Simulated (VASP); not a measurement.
Mn:

```
Mn
1.0
     3.65689    0.00000    0.00000
    -1.82844    3.16696    0.00000
     0.00000    0.00000    4.34526
Mn
4
Direct
  0.00000 0.00000 0.25000
  0.00000 0.00000 0.75000
  0.33333 0.66667 0.75000
  0.66667 0.33333 0.25000
```

This isn't the form of Mn at room conditions, which is a 58-atom cubic cell.

```yaml
Program: VASP 6.6.1
Task: relaxation of cell and atoms
Functional: r2SCAN
Potentials_or_basis: VASP PAW PBE potentials, release 64 (Mn_pv)
Cutoff: 600 eV
k_mesh: 6 × 6 × 4
Occupations: gaussian, width 0.1 eV
Spin: no spin polarisation
```

At the start: pressure -0.2 GPa; volume 12.58 Å³/atom.

Q: Where does the relaxation end?

A: Over 3 steps the energy falls by 3.4 meV/atom and the volume is 12.56 Å³/atom (-0.2 %); space group P6_3/mmc (No. 194, to 0.1 Å) before and after.

Step by step:
```
step  energy change (eV)  largest force (eV/Å)  pressure (GPa)  volume (Å³)
   1              0.0000                0.0000           -0.18        50.32
   2             -0.0132                0.0000           -0.15        50.21
   3             -0.0137                0.0000           -0.17        50.23
```

Final structure:
```xyz
4
Lattice="3.6796 0.0000 0.0000 -1.8398 3.1866 0.0000 0.0000 0.0000 4.2836" Properties=species:S:1:pos:R:3 pbc="T T T"
Mn    0.0000    0.0000    1.0709
Mn    0.0000    0.0000    3.2127
Mn    0.0000    2.1244    3.2127
Mn    1.8398    1.0622    1.0709
```

Caveat: the k points lie up to 0.37 Å⁻¹ apart in the final cell, too coarse for converged energies and pressures of a metal; the PAW data sets were made with another functional, which shifts forces and pressure a little; the run has no spin polarisation.

The r2SCAN cell relaxation behind this (4 atoms in its input) took 3.5 min on one MPI rank of Intel Xeon 6975P-C (Granite Rapids). Command: `mpirun -np 1 vasp_std > vasp.out`. The host was shared with other jobs.
